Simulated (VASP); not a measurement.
ZnSe, 2 atoms in the cell. The structure is cubic, space group F-43m (No. 216). Conventional cell: a = 5.665 Å, b = 5.665 Å, c = 5.665 Å, α = 90.00°, β = 90.00°, γ = 90.00°. Zn (site symmetry -43m) has 4 Se at 2.45 Å within 3.2 Å. Within 3.2 Å of Se (site symmetry -43m) lie 4 Zn at 2.45 Å. 

| Property | Result |
| --- | --- |
| Program | VASP 6.6.1 |
| Task | single point |
| Functional | HSE06 |
| Potentials or basis | VASP PAW PBE potentials, release 64 (Zn, Se) |
| Cutoff | 400 eV |
| k mesh | 4 × 4 × 4 |
| Occupations | gaussian, width 0.01 eV |
| Spin | no spin polarisation |
| Dipole correction | no |
| Grid for exact exchange (PRECFOCK) | Normal |
| Further INCAR settings | ALGO = Normal; EDIFF = 1e-06; NBANDS = 16 |
| Share of exact exchange | 0.25 |
| Screening parameter | 0.2079 1/Å |

Potentials or basis: VASP PAW PBE potentials, release 64 (Zn, Se).

Launch:

```sh
$ cat potpaw_PBE.64/Zn/POTCAR potpaw_PBE.64/Se/POTCAR > POTCAR
$ cp INCAR.step1 INCAR
$ mpirun -np 1 vasp_std > vasp.out
$ cp INCAR.step2 INCAR
$ mpirun -np 1 vasp_std > vasp.out
```

Hardware: 1 thread of Intel Xeon 8481C (shared host).

Problem. How long does it take, and how much memory?

Solution. Run time: 7.1 min on 1 thread of Intel Xeon 8481C (shared host), peak memory 0.26 GiB. Counts: k points 8.
